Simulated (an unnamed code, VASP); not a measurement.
One calculation of Co, two programs

The input INCAR:

```
SYSTEM = Co
ALGO = Normal
DIPOL = 0.5 0.5 0.500
EDIFF = 1E-6
ENCUT = 520
GGA = PE
IDIPOL = 3
ISIF = 2
ISMEAR = -1
ISPIN = 2
LASPH = .True.
LCHARG = .True.
LDIPOL = .True.
LELF = .True.
LMAXMIX = 4
LORBIT = 11
LREAL = .False.
LVACPOTAV = .True.
LVHAR = .True.
LWAVE = .False.
MAGMOM = 1.7 1.7 1.7
NBANDS = 24
NELM = 150
PREC = Accurate
SIGMA = 0.1
```

KPOINTS

```
k-points
0
Gamma
  15 15 1
  0 0 0
```

File POSCAR:

```
Co
1.0
    2.4930397743      0.0000000000      0.0000000000
   -1.2465198872      2.1590357772      0.0000000000
    0.0000000000      0.0000000000     20.0369000000
Co
3
Direct
    0.0000000000      0.0000000000      0.3992626231
    0.3333333340      0.6666666660      0.5000000000
    0.0000000000      0.0000000000      0.6007373769
```

Input for the unnamed code:

```yaml
crystal:
  lattice:
    - [2.4930397743, 0.0, 0.0]
    - [-1.2465198872, 2.1590357772, 0.0]
    - [0.0, 0.0, 20.0369]
  atoms:
    - { symbol: Co, position: [0.0, 0.0, 0.3992626231], spin: 1.7 }
    - { symbol: Co, position: [0.333333334, 0.666666666, 0.5], spin: 1.7 }
    - { symbol: Co, position: [0.0, 0.0, 0.6007373769], spin: 1.7 }
magnetization:
  spin_polarized: true
kpoints:
  mp_grid: { grid: [15, 15, 1] }
scf:
  occupations: { method: fermi_dirac, width: 0.1 }
hamiltonian:
  xc: pbe
  pseudopotentials: { kind: paw }
output:
  forces: true
  stress: true
  eigenvalues: true
  populations: true
efield:
  axis: 3
  amplitude: 0
  dipole_correction: true
```

Alike in both runs: task single point; functional PBE; k mesh 15 × 15 × 1; occupations fermi-dirac, width 0.1 eV; collinear spin.

|  | VASP | unnamed code |
| --- | --- | --- |
| version | VASP 6.6.1 | unnamed code |
| potentials or method | VASP PAW PBE potentials, release 64 (Co) | PAW with the unnamed code's default frozen-core files, scalar-relativistic |
| plane-wave cutoff (eV) | 520 | 420 |
| valence electrons in the cell | 27 | 51 |

```tsv
	VASP	unnamed code	unnamed code less VASP
rms of the force components (eV/Å)	0.115	0.103	-0.0113
net moment per atom (μB)	1.70	1.70	+0.004
size of the moment on the site where the two differ most (μB)	1.69	1.75	+0.059
```

Site moments also hang on the region over which each program counts them. Atom by atom the forces differ by 0.011 eV/Å (rms over components). The functional is the same, so the differences come from potentials, cutoffs and numerics. VASP's potentials hold 27 valence electrons a cell and the unnamed code's 51, so a difference there can come from the potentials and not from the codes.

Time and hardware:

- unnamed code: 13 s of wall time on 2 threads of an Intel Xeon Platinum 8488C (Sapphire Rapids), started by `dft run input.yaml --threads 2 --pin off --max-ram 6144MiB --backend cpu --events-out ev --progress --plain --runs-dir out`.

Each time is that of a single run on a host shared with other jobs, which can slow it. A run may also have computed things that aren't shown. The unnamed code was a development build.
